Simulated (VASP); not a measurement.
# SnO (Pmn2_1) in VASP: single point with PBE+D3(BJ)

Aim: the single point of SnO with PBE+D3(BJ).

All numbers are computed with VASP 6.6.1; they aren't measurements. Logs are shortened: lines on timing, memory, paths and dates and some standing lists are left out, and cuts for length are marked.

## 1. The cell of the first run

The structure is orthorhombic, space group Pmn2_1 (No. 31). The conventional cell has a = 3.250 Å, b = 5.497 Å, c = 4.499 Å, α = 90.00°, β = 90.00°, γ = 90.00°. Within 2.8 Å of Sn (site symmetry m) lie 3 O at 2.13 to 2.16 Å. Within 2.8 Å of O (site symmetry m) lie 3 Sn at 2.13 to 2.16 Å.

## 2. Single point, PBE+D3(BJ)

Contents of INCAR:

```
SYSTEM = SnO
ALGO = Normal
EDIFF = 1E-6
ENCUT = 1340
GGA = PE
GGA_COMPAT = .FALSE.
ISIF = 2
ISMEAR = 0
IVDW = 12
LASPH = .TRUE.
LCHARG = .FALSE.
LREAL = .FALSE.
LWAVE = .FALSE.
NBANDS = 28
NELM = 120
PREC = Accurate
SIGMA = 0.05
```

Contents of KPOINTS:

```
k-points
0
G
  10 6 8
  0 0 0
```

Contents of POSCAR:

```
SnO
1.0
    3.2500916658      0.0000000000      0.0000000000
    0.0000000000      5.4966708310      0.0000000000
    0.0000000000      0.0000000000      4.4989406756
Sn O
2 2
Direct
    0.0000000000      0.2319090000      0.5131440000
    0.5000000000      0.7680910000      0.0131440000
    0.0000000000      0.8912500000      0.7368570000
    0.5000000000      0.1087500000      0.2368570000
```

Potentials or basis: VASP PAW PBE potentials, release 64 (Sn_d, O_h).

The run is started by

```bash
cat potpaw_PBE.64/Sn_d/POTCAR potpaw_PBE.64/O_h/POTCAR > POTCAR
mpirun -np 1 vasp_std > vasp.out
```

OUTCAR:

```text
SYSTEM = SnO
   EDIFF = 1E-6
   ENCUT = 1340
   GGA = PE
   ISIF = 2
   ISMEAR = 0
   IVDW = 12
   LASPH = .TRUE.
   LREAL = .FALSE.
   NELM = 120
   PREC = Accurate
 IVDW          = 12

 ion  position               nearest neighbor table
   1  0.000  0.232  0.513-   3 2.13   4 2.16   4 2.16
   2  0.500  0.768  0.013-   4 2.13   3 2.16   3 2.16
   3  0.000  0.891  0.737-   1 2.13   2 2.16   2 2.16
   4  0.500  0.109  0.237-   2 2.13   1 2.16   1 2.16

  LATTYP: Found a simple orthorhombic cell.
 ALAT       =     3.2500916658
 B/A-ratio  =     1.3842503961
 C/A-ratio  =     1.6912356315

  Lattice vectors:

 A1 = (  -3.2500916658,   0.0000000000,   0.0000000000)
 A2 = (   0.0000000000,   0.0000000000,   4.4989406756)
 A3 = (   0.0000000000,   5.4966708310,   0.0000000000)

Analysis of symmetry for initial positions (statically):
=====================================================================
 Subroutine PRICEL returns:
 Original cell was already a primitive cell.

 Routine SETGRP: Setting up the symmetry group for a
 simple orthorhombic supercell.

 Subroutine GETGRP returns: Found  4 space group operations
 (whereof  2 operations were pure point group operations)
 out of a pool of  8 trial point group operations.

The static configuration has the point symmetry C_1h.
 The point group associated with its full space group is C_2v.

Analysis of symmetry for dynamics (positions and initial velocities):
=====================================================================
 Subroutine PRICEL returns:
 Original cell was already a primitive cell.

 Routine SETGRP: Setting up the symmetry group for a
 simple orthorhombic supercell.

 Subroutine GETGRP returns: Found  4 space group operations
 (whereof  2 operations were pure point group operations)
 out of a pool of  8 trial point group operations.

The dynamic configuration has the point symmetry C_1h.
 The point group associated with its full space group is C_2v.

 Subroutine INISYM returns: Found  4 space group operations
 (whereof  2 operations are pure point group operations),
 and found     1 'primitive' translations

----------------------------------------------------------------------------------------

                                     Primitive cell
[... 92 lines left out ...]
   LASPH  =      T    aspherical Exc in radial PAW
   ENCUT  = 1340.0 eV  98.49 Ry    9.92 a.u.   9.70 16.41 13.43*2*pi/ulx,y,z
   NELM   =    120;   NELMIN=  2; NELMDL= -5     # of ELM steps
   EDIFF  = 0.1E-05   stopping-criterion for ELM
   LREAL  =      F    real-space projection
   EDIFFG = 0.1E-04   stopping-criterion for IOM
   NSW    =      0    number of steps for IOM
   IBRION =     -1    ionic relax: 0-MD 1-quasi-New 2-CG
   NFREE  =      0    steps in history (QN), initial steepest desc. (CG)
   ISIF   =      2    stress and relaxation
   ISYM   =      2    0-nonsym 1-usesym 2-fastsym
   POTIM  = 0.5000    time-step for ionic-motion
   TEBEG  =    0.0;   TEEND  =   0.0 temperature during run
   PSTRESS=    0.0 pullay stress
   NELECT =      40.0000    total number of electrons
   NUPDOWN=      -1.0000    fix difference up-down
   EMIN   =  10.00;   EMAX   =-10.00  energy-range for DOS
   EFERMI =   0.00;   METHOD = LEGACY
   ISMEAR =     0;   SIGMA  =   0.05  broadening in eV -4-tet -1-fermi 0-gaus
   EFERMI_NEDOS =   21; number of points for ismear=-14 and -15
   IALGO  =     38    algorithm
   IMIX   =      4    mixing-type and parameters
     AMIX     =   0.40;   BMIX     =  1.00
     AMIX_MAG =   1.60;   BMIX_MAG =  1.00
  volume/ion in A,a.u.               =      20.09       135.59
  Fermi-wavevector in a.u.,A,eV,Ry     =   1.297357  2.451650 22.900458  1.683136
  Thomas-Fermi vector in A             =   2.428755
   LORBIT       =      0    0 simple, 1 ext, 2 COOP (PROOUT), +10 PAW based schemes
   GGA     = PE    functional components
   LHFCALC =     F    Hartree Fock is set to
   AEXX    =    0.0000 exact exchange contribution
   IVDW    =    12    specifies the selected vdW correction
   LEPSILON=     F    determine dielectric tensor
   LRPA    =     F    only Hartree local field effects (RPA)
 non-spin polarized calculation
 Gauss-broadening in eV      SIGMA  =   0.05
  energy-cutoff  :     1340.00
  volume of cell :       80.37
 maximum number of plane-waves:      9000
 NGX is ok and might be reduce to    40

 number of electron      40.0000000 magnetization

 Free energy of the ion-electron system (eV)
  ---------------------------------------------------
  ext. energy  EPLUGINS =         0.00000000
  ---------------------------------------------------
  free energy    TOTEN  =       -22.42757797 eV

  energy without entropy =      -22.42757797  energy(sigma->0) =      -22.42757797

 E-fermi :   5.1644     XC(G=0):  -9.5089

 val. band max:        4.9285312224   @ k =   0.2000   0.0000   0.0000
 cond. band min:       6.2218770502   @ k =   0.4000   0.5000   0.0000
 fundamental gap:      1.2933458278
 Fermi energy:         5.1643673483

 k-point     1 :       0.0000    0.0000    0.0000
  band No.  band energies     occupation
      1     -16.2544      2.00000
      2     -15.9079      2.00000
      3     -15.8054      2.00000
      4     -15.7630      2.00000
      5     -15.7317      2.00000
      6     -15.6966      2.00000
[... 733 lines left out ...]
     27      13.4504      0.00000
     28      13.4504      0.00000

 [... further k-points ...]

------------------------ aborting loop because EDIFF is reached ----------------------------------------

 Edisp (eV)   -0.82169

 E8    (eV) :    -0.3579

  FORCE on cell =-STRESS in cart. coord.  units (eV):
  Direction    XX          YY          ZZ          XY          YZ          ZX
  --------------------------------------------------------------------------------------
  -------------------------------------------------------------------------------------
  Total       0.45490     0.26590    -0.79656     0.00000     0.00000     0.00000
  in kB       9.06812     5.30064   -15.87906     0.00000     0.00000     0.00000
  external pressure =       -0.50 kB  Pullay stress =        0.00 kB

 VOLUME and BASIS-vectors are now :
 -----------------------------------------------------------------------------
  energy-cutoff  :     1340.00
  volume of cell :       80.37
      direct lattice vectors                 reciprocal lattice vectors
     3.250091666  0.000000000  0.000000000     0.307683630  0.000000000  0.000000000
     0.000000000  5.496670831  0.000000000     0.000000000  0.181928304  0.000000000
     0.000000000  0.000000000  4.498940676     0.000000000  0.000000000  0.222274547

 POSITION                                       TOTAL-FORCE (eV/Angst)
 -----------------------------------------------------------------------------------
      0.00000      1.27473      2.30860         0.000000      0.167077     -0.143977
      1.62505      4.22194      0.05913         0.000000     -0.167077     -0.143977
      0.00000      4.89891      3.31508         0.000000      0.005842      0.143977
      1.62505      0.59776      1.06561         0.000000     -0.005842      0.143977
 -----------------------------------------------------------------------------------
    total drift:                               -0.000000     -0.000000      0.000204

  FREE ENERGIE OF THE ION-ELECTRON SYSTEM (eV)
  ---------------------------------------------------
  free  energy   TOTEN  =       -23.2492718334 eV

  energy  without entropy=      -23.2492718334  energy(sigma->0) =      -23.24927183
```

OSZICAR:

```text
N       E                     dE             d eps       ncg     rms          rms(c)
DAV:   1     0.607444674682E+03    0.60744E+03   -0.33443E+04  6856   0.373E+03
DAV:   2     0.110195864666E+03   -0.49725E+03   -0.47985E+03  6744   0.847E+02
DAV:   3    -0.125592826119E+02   -0.12276E+03   -0.11803E+03  8404   0.257E+02
DAV:   4    -0.258743335356E+02   -0.13315E+02   -0.13109E+02  7988   0.811E+01
DAV:   5    -0.263402949415E+02   -0.46596E+00   -0.46460E+00  7956   0.159E+01    0.121E+01
DAV:   6    -0.224524408400E+02    0.38879E+01   -0.15825E+01 11180   0.462E+01    0.525E+00
DAV:   7    -0.224570088330E+02   -0.45680E-02   -0.22657E+00  7764   0.908E+00    0.275E+00
DAV:   8    -0.224384304883E+02    0.18578E-01   -0.41166E-01  9500   0.458E+00    0.897E-01
DAV:   9    -0.224261758737E+02    0.12255E-01   -0.56948E-02 11248   0.251E+00    0.264E-01
DAV:  10    -0.224278870501E+02   -0.17112E-02   -0.84654E-03  8948   0.860E-01    0.143E-01
DAV:  11    -0.224275443384E+02    0.34271E-03   -0.16960E-03 10936   0.414E-01    0.231E-02
DAV:  12    -0.224275877461E+02   -0.43408E-04   -0.32975E-04  7248   0.108E-01    0.369E-02
DAV:  13    -0.224275787454E+02    0.90008E-05   -0.29055E-05  9624   0.493E-02    0.994E-03
DAV:  14    -0.224275779692E+02    0.77616E-06   -0.34428E-06  7576   0.118E-02
   1 F= -.23249272E+02 E0= -.23249272E+02  d E =-.256985E-13
```

stdout:

```text
POSCAR found type information on POSCAR SnO
 POSCAR found :  2 types and       4 ions
 scaLAPACK will be used
 LDA part: xc-table for (Slater+PW92), standard interpolation
 POSCAR, INCAR and KPOINTS ok, starting setup
 FFT: planning ... GRIDC
 FFT: planning ... GRID_SOFT
 FFT: planning ... GRID
 WAVECAR not read
 entering main loop
```

Wall time 9.1 min (1 thread of Intel Xeon 6975P-C (Granite Rapids), shared host); peak memory 1 GiB.

Results:

* Free energy: -23.2493 eV
* Pressure: -0.1 GPa
* Largest force: 0.221 eV/Å
* Band gap on the k mesh: 1.29 eV (least direct gap 1.66 eV)
* Dispersion energy per atom: -0.205 eV

Forces in eV/Å, atoms in the order of the input:
```
Sn   0.000  0.167 -0.144
Sn   0.000 -0.167 -0.144
O    0.000  0.006  0.144
O    0.000 -0.006  0.144
```

Stress tensor (GPa, compression positive):
```
 0.91  0.00  0.00
 0.00  0.53  0.00
 0.00  0.00 -1.59
```

Caveat: spin-orbit coupling is left out, which moves the levels of the heavy elements. A k mesh can miss the band edges.
